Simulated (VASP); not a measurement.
# ZrH2 (Fm-3m) in VASP: further runs

Runs on ZrH2. Level: LDA. Tasks: relaxation of cell and atoms.

All numbers are computed with VASP 6.6.1; they aren't measurements. Logs are shortened: lines on timing, memory, paths and dates and some standing lists are left out, and cuts for length are marked.

**1. The cell of the first run**

The structure is cubic, space group Fm-3m (No. 225). The conventional cell has a = 4.818 Å, b = 4.818 Å, c = 4.818 Å, α = 90.00°, β = 90.00°, γ = 90.00°. Within 2.8 Å of Zr (site symmetry m-3m) lie 8 H at 2.09 Å. Within 2.8 Å of H (site symmetry -43m) lie 4 Zr at 2.09 Å and 6 H at 2.41 Å.

**2. Relaxation of cell and atoms, LDA, target pressure 20 GPa, at which the enthalpy is minimised**

File INCAR:

```
PREC     = Accurate       # precision mode
ENCUT    = 500            # plane-wave cutoff, eV
EDIFF    = 1E-7           # SCF threshold, eV
ISMEAR   = -1             # smearing method
SIGMA    = 0.1            # smearing width, eV
LREAL    = F              # projectors in reciprocal space
LASPH    = T              # aspherical terms in the spheres
NELM     = 120            # most SCF steps
ALGO     = Normal         # electronic algorithm
ISIF     = 3              # what is computed and relaxed
LWAVE    = F              # write WAVECAR
LCHARG   = F              # write CHGCAR
IBRION   = 2              # ionic algorithm
NSW      = 100            # ionic steps
EDIFFG   = -0.01          # ionic threshold
PSTRESS  = 200.0        
GGA_COMPAT= F            
NELMIN   = 4
```

File KPOINTS:

```
Automatic mesh
0
Gamma
  9 9 9
```

File POSCAR:

```
ZrH2
1.0
    0.0000000000      2.4092250000      2.4092250000
    2.4092250000      0.0000000000      2.4092250000
    2.4092250000      2.4092250000      0.0000000000
Zr H
1 2
Direct
    0.0000000000      0.0000000000      0.0000000000
    0.7500000000      0.7500000000      0.7500000000
    0.2500000000      0.2500000000      0.2500000000
```

Potentials or basis: VASP PAW LDA potentials, release 64 (Zr_sv, H).

The run is started by

```
> cat potpaw_LDA.64/Zr_sv/POTCAR potpaw_LDA.64/H/POTCAR > POTCAR
> mpirun -np 1 vasp_std > vasp.out
```

OUTCAR:

```text
PREC = Accurate
   ENCUT = 500
   EDIFF = 1E-7
   ISMEAR = -1
   LREAL = F
   LASPH = T
   NELM = 120
   ISIF = 3
   IBRION = 2
   NSW = 100
   EDIFFG = -0.01
   PSTRESS = 200.0
   NELMIN = 4

 ion  position               nearest neighbor table
   1  0.000  0.000  0.000-   2 2.09   2 2.09   2 2.09   2 2.09   3 2.09   3 2.09   3 2.09   3 2.09

   2  0.750  0.750  0.750-   1 2.09   1 2.09   1 2.09   1 2.09
   3  0.250  0.250  0.250-   1 2.09   1 2.09   1 2.09   1 2.09

  LATTYP: Found a face centered cubic cell.
 ALAT       =     4.8184500000

  Lattice vectors:

 A1 = (   0.0000000000,   2.4092250000,   2.4092250000)
 A2 = (   2.4092250000,   0.0000000000,   2.4092250000)
 A3 = (   2.4092250000,   2.4092250000,   0.0000000000)

Analysis of symmetry for initial positions (statically):
=====================================================================
 Subroutine PRICEL returns:
 Original cell was already a primitive cell.

 Routine SETGRP: Setting up the symmetry group for a
 face centered cubic supercell.

 Subroutine GETGRP returns: Found 48 space group operations
 (whereof 48 operations were pure point group operations)
 out of a pool of 48 trial point group operations.

The static configuration has the point symmetry O_h .

Analysis of symmetry for dynamics (positions and initial velocities):
=====================================================================
 Subroutine PRICEL returns:
 Original cell was already a primitive cell.

 Routine SETGRP: Setting up the symmetry group for a
 face centered cubic supercell.

 Subroutine GETGRP returns: Found 48 space group operations
 (whereof 48 operations were pure point group operations)
 out of a pool of 48 trial point group operations.

The dynamic configuration has the point symmetry O_h .

 Subroutine INISYM returns: Found 48 space group operations
 (whereof 48 operations are pure point group operations),
 and found     1 'primitive' translations

----------------------------------------------------------------------------------------

                                     Primitive cell

  volume of cell :      27.9680

  direct lattice vectors                    reciprocal lattice vectors
     0.000000000  2.409225000  2.409225000    -0.207535618  0.207535618  0.207535618
     2.409225000  0.000000000  2.409225000     0.207535618 -0.207535618  0.207535618
     2.409225000  2.409225000  0.000000000     0.207535618  0.207535618 -0.207535618

  length of vectors
     3.407158670  3.407158670  3.407158670     0.359462235  0.359462235  0.359462235

  position of ions in fractional coordinates (direct lattice)
     0.000000000  0.000000000  0.000000000
     0.750000000  0.750000000  0.750000000
     0.250000000  0.250000000  0.250000000

  ion indices of the primitive-cell ions
   primitive index   ion index
                 1           1
                 2           2
                 3           3

----------------------------------------------------------------------------------------

 KPOINTS: Automatic mesh

Automatic generation of k-mesh.
 Grid dimensions read from file:
 generate k-points for:    9    9    9

 Generating k-lattice:

  Cartesian coordinates                     Fractional coordinates (reciprocal lattice)
    -0.023059513  0.023059513  0.023059513     0.111111111  0.000000000  0.000000000
     0.023059513 -0.023059513  0.023059513     0.000000000  0.111111111  0.000000000
     0.023059513  0.023059513 -0.023059513     0.000000000  0.000000000  0.111111111

  Length of vectors
     0.039940248  0.039940248  0.039940248

  Shift w.r.t. Gamma in fractional coordinates (k-lattice)
     0.000000000  0.000000000  0.000000000

 Subroutine IBZKPT returns following result:
 ===========================================

 Found     35 irreducible k-points:

 Following reciprocal coordinates:
            Coordinates               Weight
  0.000000  0.000000  0.000000      1.000000
  0.111111  0.000000  0.000000      8.000000
  0.222222  0.000000  0.000000      8.000000
  0.333333  0.000000  0.000000      8.000000
  0.444444  0.000000  0.000000      8.000000
  0.111111  0.111111  0.000000      6.000000
[... 16 lines left out ...]
 -0.333333  0.333333  0.000000     12.000000
  0.444444  0.444444  0.000000      6.000000
 [... further k-points ...]
   k-points           NKPTS =     35   k-points in BZ     NKDIM =     35   number of bands    NBANDS=     11
   number of dos      NEDOS =    301   number of ions     NIONS =      3
   total plane-waves  NPLWV =  21952
   dimension x,y,z NGX =    28 NGY =   28 NGZ =   28
   dimension x,y,z NGXF=    56 NGYF=   56 NGZF=   56
   ions per type =               1   2
   NGX,Y,Z   is equivalent  to a cutoff of  13.66, 13.66, 13.66 a.u.
   NGXF,Y,Z  is equivalent  to a cutoff of  27.32, 27.32, 27.32 a.u.
 SYSTEM =  unknown system
   PREC   = accura    normal or accurate (medium, high low for compatibility)
   ISTART =      0    job   : 0-new  1-cont  2-samecut
[... 54 lines left out ...]
  free energy    TOTEN  =       -18.27779896 eV

  energy without entropy =      -18.23469819  energy(sigma->0) =      -18.25624858

------------------------ aborting loop because EDIFF is reached ----------------------------------------

  FORCE on cell =-STRESS in cart. coord.  units (eV):
  Direction    XX          YY          ZZ          XY          YZ          ZX
  --------------------------------------------------------------------------------------
  -------------------------------------------------------------------------------------
  Total       -1.1759777     -1.1759777     -1.1759777      0.0000000      0.0000000      0.0000000
  in kB      -67.3670586    -67.3670586    -67.3670586      0.0000000      0.0000000      0.0000000
  external PRESSURE =    -267.3670586 kB  Pullay stress =     200.0000000 kB

 VOLUME and BASIS-vectors are now :
 -----------------------------------------------------------------------------
  energy-cutoff  :      500.00
  volume of cell :       27.97
      direct lattice vectors                 reciprocal lattice vectors
     0.000000000  2.409225000  2.409225000    -0.207535618  0.207535618  0.207535618
     2.409225000  0.000000000  2.409225000     0.207535618 -0.207535618  0.207535618
     2.409225000  2.409225000  0.000000000     0.207535618  0.207535618 -0.207535618
[... 9 lines left out ...]
  FREE ENERGIE OF THE ION-ELECTRON SYSTEM (eV)
  ---------------------------------------------------
  free  energy   TOTEN  =       -18.2777989602 eV

  energy  without entropy=      -18.2346981941  energy(sigma->0) =      -18.25624858

  enthalpy is  TOTEN    =       -14.7865445908 eV   P V=        3.4912543693

--------------------------------------- Ionic step        2  -------------------------------------------

 number of electron      14.0000001 magnetization

 E-fermi :  10.7347     XC(G=0): -12.4384

 val. band max:       10.6954744317   @ k =   0.3333   0.0000   0.0000
 cond. band min:      10.7475806846   @ k =  -0.1111   0.1111   0.0000
 fundamental gap:      0.0521062529
 Fermi energy:        10.7346566940

 k-point     1 :       0.0000    0.0000    0.0000
  band No.  band energies     occupation
      1     -37.7111      2.00000
      2     -15.3451      2.00000
      3     -15.3451      2.00000
      4     -15.3451      2.00000
      5       0.3939      2.00000
      6       9.4249      2.00000
      7      10.3171      1.96974
      8      10.3171      1.96974
      9      10.3171      1.96974
     10      13.7468      0.00000
     11      13.7468      0.00000

 k-point     2 :       0.1111    0.0000    0.0000
  band No.  band energies     occupation
      1     -37.6864      2.00000
      2     -15.5326      2.00000
      3     -15.3653      2.00000
      4     -15.3653      2.00000
      5       0.8025      2.00000
      6       7.5658      2.00000
      7      10.5171      1.79613
      8      10.5171      1.79613
      9      12.6827      0.00000
     10      13.5321      0.00000
     11      13.5321      0.00000
[... 338 lines left out ...]
  FREE ENERGIE OF THE ION-ELECTRON SYSTEM (eV)
  ---------------------------------------------------
  free  energy   TOTEN  =       -17.8352468287 eV

  energy  without entropy=      -17.8005167174  energy(sigma->0) =      -17.81788177

  enthalpy is  TOTEN    =       -15.0725595630 eV   P V=        2.7626872658

--------------------------------------- Ionic step        3  -------------------------------------------

 number of electron      14.0000000 magnetization

 Free energy of the ion-electron system (eV)
  ---------------------------------------------------
  ext. energy  EPLUGINS =         0.00000000
  ---------------------------------------------------
  free energy    TOTEN  =       -18.15243062 eV

  energy without entropy =      -18.11531421  energy(sigma->0) =      -18.13387241

 E-fermi :   9.8598     XC(G=0): -12.0784

 val. band max:        9.8585335242   @ k =  -0.1111   0.1111   0.0000
 cond. band min:       9.9118816538   @ k =  -0.4444   0.1111   0.0000
 fundamental gap:      0.0533481296
 Fermi energy:         9.8598017883

 k-point     1 :       0.0000    0.0000    0.0000
  band No.  band energies     occupation
      1     -38.7377      2.00000
      2     -16.4900      2.00000
      3     -16.4900      2.00000
      4     -16.4900      2.00000
      5      -0.2478      2.00000
      6       8.6013      1.99999
      7       9.4720      1.95944
      8       9.4720      1.95944
      9       9.4720      1.95944
     10      12.6028      0.00000
     11      12.6028      0.00000

 k-point     2 :       0.1111    0.0000    0.0000
  band No.  band energies     occupation
      1     -38.7197      2.00000
      2     -16.6342      2.00000
      3     -16.5060      2.00000
      4     -16.5060      2.00000
      5       0.1207      2.00000
      6       6.8550      2.00000
      7       9.6553      1.77096
      8       9.6553      1.77096
      9      11.6767      0.00000
     10      12.4171      0.00000
     11      12.4171      0.00000
[... 330 lines left out ...]
 POSITION                                       TOTAL-FORCE (eV/Angst)
 -----------------------------------------------------------------------------------
      0.00000      0.00000      0.00000         0.000000      0.000000     -0.000000
      3.42829      3.42829      3.42829        -0.000000     -0.000000     -0.000000
      1.14276      1.14276      1.14276         0.000000      0.000000      0.000000
 -----------------------------------------------------------------------------------
    total drift:                               -0.000000     -0.000000      0.000000

  FREE ENERGIE OF THE ION-ELECTRON SYSTEM (eV)
  ---------------------------------------------------
  free  energy   TOTEN  =       -18.1524306210 eV

  energy  without entropy=      -18.1153142083  energy(sigma->0) =      -18.13387241

  enthalpy is  TOTEN    =       -15.1717919787 eV   P V=        2.9806386423

 reached required accuracy - stopping structural energy minimisation
```

It took 20 s on 1 thread of Intel Xeon Platinum 8559C (Emerald Rapids), shared host; peak memory 0.15 GiB.

What came out:

```
Free energy                                                : -18.1524 eV
Relaxed volume                                             : 7.96 Å³/atom
Relaxed cell                                               : a = 3.232 Å, b = 3.232 Å, c = 3.232 Å, α = 60.00°, β = 60.00°, γ = 60.00°
Space group after relaxing (to 0.1 Å)                      : Fm-3m (No. 225)
Energy change on relaxing (the run minimises the enthalpy) : +41.8 meV/atom
Ionic steps                                                : 3
Pressure after relaxing                                    : 19.9 GPa
Band gap on the k mesh                                     : zero (bands 7 and 8 overlap by 0.55 eV)
```

Step by step:
```csv
step,energy change (eV),largest force (eV/Å),pressure (GPa),volume (Å³)
1,0.0000,0.0000,-6.74,27.97
2,0.4426,0.0000,39.37,22.13
3,0.1254,0.0000,19.94,23.88
```

Final structure:
```
CELL_PARAMETERS angstrom
0.00000 2.28553 2.28553
2.28553 0.00000 2.28553
2.28553 2.28553 0.00000
ATOMIC_POSITIONS crystal
Zr 0.00000 0.00000 0.00000
H 0.75000 0.75000 0.75000
H 0.25000 0.25000 0.25000
```

Caveat: the cell is relaxed towards a set pressure, so the run minimises the enthalpy, not the energy.

**3. Relaxation of cell and atoms, LDA, target pressure 30 GPa, at which the enthalpy is minimised**

File INCAR:

```
SYSTEM = ZrH2
  PREC = Accurate
  ENCUT = 500
  EDIFF = 1E-7
  ISMEAR = -1
  SIGMA = 0.1
  LREAL = .False.
  LASPH = .True.
  NELM = 120
  ALGO = Normal
  ISIF = 3
  LWAVE = .False.
  LCHARG = .False.
  GGA = CA
  IBRION = 2
  NSW = 100
  EDIFFG = -0.01
  PSTRESS = 300.0
  GGA_COMPAT = .False.
  NELMIN = 4
```

File KPOINTS:

```
Automatic mesh
0
Gamma
  9 9 9
  0 0 0
```

POSCAR is that of step 2.

Potentials or basis: VASP PAW LDA potentials, release 64 (Zr_sv, H).

The run is started by

```
> cat potpaw_LDA.64/Zr_sv/POTCAR potpaw_LDA.64/H/POTCAR > POTCAR
> mpirun -np 1 vasp_std > vasp.out
```

Wall time 33 s (1 thread of Intel Xeon Platinum 8559C (Emerald Rapids), shared host); peak memory 0.15 GiB.

It converged, with:

| Property | Result |
| --- | --- |
| Free energy | -18.0011 eV |
| Relaxed volume | 7.63 Å³/atom |
| Relaxed cell | a = 3.188 Å, b = 3.188 Å, c = 3.188 Å, α = 60.00°, β = 60.00°, γ = 60.00° |
| Space group after relaxing (to 0.1 Å) | Fm-3m (No. 225) |
| Energy change on relaxing (the run minimises the enthalpy) | +92.2 meV/atom |
| Ionic steps | 6 |
| Pressure after relaxing | 30.0 GPa |
| Band gap on the k mesh | zero (bands 7 and 8 overlap by 0.57 eV) |

The path:
| step | energy change (eV) | largest force (eV/Å) | pressure (GPa) | volume (Å³) |
| --- | --- | --- | --- | --- |
| 1 | 0.0000 | 0.0000 | -6.74 | 27.97 |
| 2 | 1.1019 | 0.0000 | 70.78 | 20.18 |
| 3 | 0.2673 | 0.0000 | 29.43 | 22.95 |
| 4 | 0.2848 | 0.0000 | 30.48 | 22.86 |
| 5 | 0.2716 | 0.0000 | 29.69 | 22.93 |
| 6 | 0.2767 | 0.0000 | 30.00 | 22.90 |

Final structure:
```yaml
crystal:
  lattice:
    - [0.00000, 2.25391, 2.25391]
    - [2.25391, 0.00000, 2.25391]
    - [2.25391, 2.25391, 0.00000]
  atoms:
    - { symbol: Zr, position: [0.00000, 0.00000, 0.00000] }
    - { symbol: H, position: [0.75000, 0.75000, 0.75000] }
    - { symbol: H, position: [0.25000, 0.25000, 0.25000] }
```

Levels at points of the mesh, in eV from the Fermi level:
```csv
k point,band 4,band 5,band 6,band 7,band 8,band 9,band 10,band 11
"(0.00, 0.00, 0.00)",-26.20,-10.24,-1.29,-0.40,-0.40,-0.40,2.89,2.89
```

Caveat: the cell is relaxed towards a set pressure, so the run minimises the enthalpy, not the energy; the volume moved by over 15 % at a fixed basis, so the end points are rough.

**4. Relaxation of cell and atoms, LDA, target pressure 40 GPa, at which the enthalpy is minimised**

File INCAR:

```
SYSTEM = ZrH2
PREC = Accurate
ENCUT = 500
EDIFF = 1E-7
ISMEAR = -1
SIGMA = 0.1
LREAL = .FALSE.
LASPH = .TRUE.
NELM = 120
ALGO = Normal
ISIF = 3
LWAVE = .FALSE.
LCHARG = .FALSE.
GGA = CA
IBRION = 2
NSW = 100
EDIFFG = -0.01
PSTRESS = 400.0
GGA_COMPAT = .FALSE.
NELMIN = 4
```

File KPOINTS:

```
regular mesh
0
G
  9 9 9
  0 0 0
```

POSCAR is that of step 3.

The run is started by

```
> cat potpaw_LDA.64/Zr_sv/POTCAR potpaw_LDA.64/H/POTCAR > POTCAR
> mpirun -np 1 vasp_std > vasp.out
```

Wall time 48 s (1 thread of Intel Xeon Platinum 8559C (Emerald Rapids), shared host); peak memory 0.16 GiB.

Results (log left out):

* Free energy: -17.8235 eV
* Relaxed volume: 7.36 Å³/atom
* Relaxed cell: a = 3.149 Å, b = 3.149 Å, c = 3.149 Å, α = 60.00°, β = 60.00°, γ = 60.00°
* Space group after relaxing (to 0.1 Å): Fm-3m (No. 225)
* Energy change on relaxing (the run minimises the enthalpy): +151.4 meV/atom
* Ionic steps: 7
* Pressure after relaxing: 40.0 GPa
* Band gap on the k mesh: zero (bands 7 and 8 overlap by 0.59 eV)

Step by step:
| step | energy change (eV) | largest force (eV/Å) | pressure (GPa) | volume (Å³) |
| --- | --- | --- | --- | --- |
| 1 | 0.0000 | 0.0000 | -6.74 | 27.97 |
| 2 | 2.1467 | 0.0000 | 114.38 | 18.34 |
| 3 | 0.4215 | 0.0000 | 38.24 | 22.22 |
| 4 | 0.4495 | 0.0000 | 39.74 | 22.10 |
| 5 | 0.4767 | 0.0000 | 41.18 | 22.00 |
| 6 | 0.4371 | 0.0000 | 39.08 | 22.15 |
| 7 | 0.4543 | 0.0000 | 39.99 | 22.08 |

Final structure:
```cif
data_structure
_symmetry_space_group_name_H-M 'P 1'
_symmetry_Int_Tables_number 1
_cell_length_a 3.1492
_cell_length_b 3.1492
_cell_length_c 3.1492
_cell_angle_alpha 60.000
_cell_angle_beta 60.000
_cell_angle_gamma 60.000
_cell_volume 22.08
loop_
_atom_site_label
_atom_site_type_symbol
_atom_site_fract_x
_atom_site_fract_y
_atom_site_fract_z
_atom_site_occupancy
Zr1 Zr 0.00000 0.00000 0.00000 1
H1 H 0.75000 0.75000 0.75000 1
H2 H 0.25000 0.25000 0.25000 1
```

Levels at points of the mesh, in eV from the Fermi level:
```tsv
k point	band 3	band 4	band 5	band 6	band 7	band 8	band 9	band 10	band 11
(0.00, 0.00, 0.00)	-26.07	-26.07	-10.35	-1.31	-0.42	-0.42	-0.42	3.02	3.02
```

Caveat: the cell is relaxed towards a set pressure, so the run minimises the enthalpy, not the energy; the volume moved by over 15 % at a fixed basis, so the end points are rough.

**5. The runs side by side**

```csv
cell,gap on the mesh (eV),pressure (GPa)
relaxed to 20 GPa,none,19.9
relaxed to 30 GPa,none,30.0
relaxed to 40 GPa,none,40.0
```

Alike in all rows: task relaxation of cell and atoms; level LDA; potentials or basis VASP PAW LDA potentials, release 64 (Zr_sv, H); no spin polarisation; k mesh 9 × 9 × 9; cutoff (eV) 500; smearing fermi-dirac 0.1 eV.

Caveats: the cell is relaxed towards a set pressure, so the run minimises the enthalpy, not the energy; the volume moved by over 15 % at a fixed basis, so the end points are rough (at least some runs).

Total energies depend on the potentials used, so only differences within one code and one set of settings carry meaning.

The gap in the log of VASP goes by the Fermi energy; the results here count the filled bands.